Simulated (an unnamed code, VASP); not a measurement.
## One calculation of Ba, two programs

Contents of INCAR:

```
SYSTEM = Ba
PREC = Accurate
ENCUT = 520
EDIFF = 1E-8
ISMEAR = -1
SIGMA = 0.05
LREAL = .False.
LASPH = .True.
NELM = 60
ALGO = Normal
ISIF = 2
LWAVE = .False.
LCHARG = .False.
GGA = PS
LEFG = .True.
NBANDS = 11
```

KPOINTS

```
Automatic mesh
0
Gamma
  9 9 9
  0 0 0
```

POSCAR

```
Ba
1.0
    0.0000000000      3.2326650028      3.2326650028
    3.2326650028      0.0000000000      3.2326650028
    3.2326650028      3.2326650028      0.0000000000
Ba
1
Direct
    0.0000000000      0.0000000000      0.0000000000
```

Input for the unnamed code:

```yaml
crystal:
  lattice:
    - [0.0, 3.2326650028, 3.2326650028]
    - [3.2326650028, 0.0, 3.2326650028]
    - [3.2326650028, 3.2326650028, 0.0]
  atoms:
    - { symbol: Ba, position: [0.0, 0.0, 0.0] }
kpoints:
  mp_grid: { grid: [9, 9, 9] }
  band_path:
    path:
      - [0.0, 0.0, 0.0]
      - [0.5, 0.0, 0.5]
      - [0.625, 0.25, 0.625]
      - [0.375, 0.375, 0.75]
      - [0.0, 0.0, 0.0]
      - [0.5, 0.5, 0.5]
      - [0.5, 0.25, 0.75]
      - [0.5, 0.0, 0.5]
    npoints: 5
scf:
  occupations: { method: fermi_dirac, width: 0.05 }
hamiltonian:
  xc: pbesol
  pseudopotentials: { kind: paw }
output:
  forces: true
  stress: true
  eigenvalues: true
  efg: { contact_densities: true }
```

Alike in both runs: task electric field gradients; functional PBEsol; k mesh 9 × 9 × 9; occupations fermi-dirac, width 0.05 eV; no spin polarisation.

|  | VASP | unnamed code |
| --- | --- | --- |
| version | VASP 6.6.1 | unnamed code |
| potentials or method | VASP PAW PBE potentials, release 64 (Ba_sv) | PAW with the unnamed code's default frozen-core files, scalar-relativistic |
| plane-wave cutoff (eV) | 520 | 420 |
| valence electrons in the cell | 10 | 10 |

```csv
,VASP,unnamed code,unnamed code less VASP
pressure (GPa),-1.0,-1.0,-0.03
```

VASP's potentials were made for PBE, not for PBEsol.

Neither program's run includes spin-orbit coupling.
